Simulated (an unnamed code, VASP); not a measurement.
# HfMoC2: VASP beside the unnamed code

The input INCAR:

```
  PREC = Accurate
  ENCUT = 600
  EDIFF = 1E-6
  ISMEAR = 0
  SIGMA = 0.1
  LREAL = False
  LASPH = True
  NELM = 80
  ALGO = Normal
  ISIF = 3
  LWAVE = False
  LCHARG = False
  GGA = PE
  IBRION = 2
  NSW = 90
  EDIFFG = -0.04
```

Contents of KPOINTS:

```
regular mesh
0
Gamma
  6 4 4
```

File POSCAR:

```
HfMoC2
1.0
    3.0463229700      0.0000000000      0.0000000000
    0.6055288700      4.3159304800      0.0000000000
    0.8696084700      1.9111754100      4.8629330400
Hf Mo C
1 1 2
Direct
    0.0000000000      0.0000000000      0.0000000000
    0.5000000000      0.0000000000      0.5000000000
    0.2801686900      0.6060567600      0.6965334500
    0.7198313100      0.3939432400      0.3034665500
```

Input for the unnamed code:

```yaml
crystal:
  lattice:
    - [3.04632297, 0.0, 0.0]
    - [0.60552887, 4.31593048, 0.0]
    - [0.86960847, 1.91117541, 4.86293304]
  atoms:
    - { symbol: Hf, position: [0.0, 0.0, 0.0] }
    - { symbol: Mo, position: [0.5, 0.0, 0.5] }
    - { symbol: C, position: [0.28016869, 0.60605676, 0.69653345] }
    - { symbol: C, position: [0.71983131, 0.39394324, 0.30346655] }
basis:
  ecutwfc: 420
kpoints:
  mp_grid: { grid: [6, 4, 4] }
hamiltonian:
  xc: pbe
scf:
  occupations: { method: gaussian, width: 0.1 }
  lower_state_search: "off"
output:
  forces: true
  stress: true
  eigenvalues: true
relax:
  adjacent_minimum: "off"
  f_tol: 0.04
  max_steps: 70
  cell: { stress_tol: 0.4 }
```

Alike in both runs: task relaxation of cell and atoms; functional PBE; k mesh 6 × 4 × 4; occupations gaussian, width 0.1 eV; no spin polarisation.

|  | VASP | unnamed code |
| --- | --- | --- |
| version | VASP 6.6.1 | unnamed code |
| potentials or method | VASP PAW PBE potentials, release 64 (Hf_pv, Mo_sv, C), cutoff 600 eV | scalar-relativistic, plane waves, PAW |
| valence electrons in the cell | 32 | 48 |

```tsv
	VASP	unnamed code	unnamed code less VASP
gap on the k mesh at the Fermi level, each at its own relaxed structure (eV)	none	none	-
relaxed volume (Å³/atom)	11.33	11.34	+0.011
relaxed length of the cell vector where the two differ most in proportion (Å)	5.511	5.516	+0.0048
```

A gap of «none» marks a metal or a gap that the smearing closes. VASP's potentials hold 32 valence electrons a cell and the unnamed code's 48, so a difference there can come from the potentials and not from the codes.

The k mesh is coarse, so the values compare programs but aren't converged. Neither program's run includes spin-orbit coupling. Noted on VASP's run: the volume moved by over 15 %.

Time and hardware:

- unnamed code: 89 s of wall time on 1 thread of an AMD EPYC 7R43 (Zen 3), started by `dft run input.yaml --threads 1 --pin off --max-ram 2560MiB --backend cpu --events-out ev --progress --plain --runs-dir out`.

Each run was timed once on a shared host, so it is rough. The unnamed code's time covers its whole relaxation, of 14 steps. The unnamed code was a development build. These times show the scale of the cost.
